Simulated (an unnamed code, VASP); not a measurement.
# One calculation of Pt, two programs

```
Pt
1.0
     0.00000    1.97158    1.97158
     1.97158    0.00000    1.97158
     1.97158    1.97158    0.00000
Pt
1
Cartesian
  0.0000 0.0000 0.0000
```

Alike in both runs: task relaxation of cell and atoms; functional r2SCAN; k mesh 18 × 18 × 18; occupations gaussian, width 0.1 eV; no spin polarisation.

|  | VASP | unnamed code |
| --- | --- | --- |
| version | VASP 6.6.1 | unnamed code |
| potentials or method | VASP PAW PBE potentials, release 64 (Pt) | scalar-relativistic, plane waves, PAW |
| plane-wave cutoff (eV) | 600 | 500 |
| valence electrons in the cell | 10 | 18 |

```tsv
	VASP	unnamed code	unnamed code less VASP
gap on the k mesh at the Fermi level, each at its own relaxed structure (eV)	none	none	-
relaxed volume (Å³/atom)	15.34	15.29	-0.045
relaxed length of the cell vector where the two differ most in proportion (Å)	2.789	2.786	-0.0027
```

VASP's potentials were made for PBE, not for r2SCAN. A gap of «none» marks a metal or a gap that the smearing closes. VASP's potentials hold 10 valence electrons a cell and the unnamed code's 18, so a difference there can come from the potentials and not from the codes.

Spin-orbit coupling is off throughout.

Time and hardware:

|  | VASP | unnamed code |
| --- | --- | --- |
| wall time | not given | 7.1 s |
| run on | 1 core | 4 threads |
| processor | Intel Xeon Platinum 8488C (Sapphire Rapids) | Intel Xeon Platinum 8259CL (Skylake/Cascade Lake) |
| launch command | `mpirun -np 1 vasp_std > vasp.out` | `dft run input.yaml --threads 4 --pin off --max-ram 10240MiB --backend cpu --events-out ev --progress --plain --runs-dir out` |

Each time is that of a single run on a shared host, so it is rough. The unnamed code's time covers its whole relaxation, of 4 steps. The unnamed code was a development build. These times show the scale of the cost.
